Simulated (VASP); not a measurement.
Runs of VASP 6.6.1 on Pb. The structure is that of space group Pm-3m (No. 221), or close to it. The cells are those of the table. This isn't the form of Pb at room conditions, which is fcc.

| task | cell | cutoff (eV) | gap on the mesh (eV) | pressure (GPa) |
| --- | --- | --- | --- | --- |
| single point | a = 3.256 Å, 1 atom | 500 | none | -0.1 |
| single point | a = 3.229 Å, 1 atom | 500 | none | 0.8 |
| single point | a = 3.283 Å, 1 atom | 500 | none | -0.9 |
| electric field gradients | a = 3.256 Å, 1 atom | 400 | none | -0.1 |
| electric field gradients | a = 3.201 Å, 1 atom | 400 | none | (a) |
| electric field gradients | a = 3.310 Å, 1 atom | 400 | none | -1.6 |

Alike in all rows: level PBE; potentials or basis VASP PAW PBE potentials, release 64 (Pb_d); no spin polarisation; k mesh 11 × 11 × 11; smearing fermi-dirac 0.08 eV.

**Question.** Fill in the values left out.

**Answer.** (a) 1.9.

Caveats: spin-orbit coupling is left out, which moves the levels of the heavy elements.

A k mesh can miss the band edges, and the runs leave out spin-orbit coupling on Pb.

A gap of «none» marks levels without a gap at the run's occupations.

Run times: 6 timed runs behind this needed 8.9 to 12 s of wall time each (median 11 s), on one MPI rank of Intel Xeon (Emerald Rapids) or Intel Xeon 8481C. Launch command: `mpirun -np 1 vasp_std > vasp.out`. The hosts were shared with other jobs.
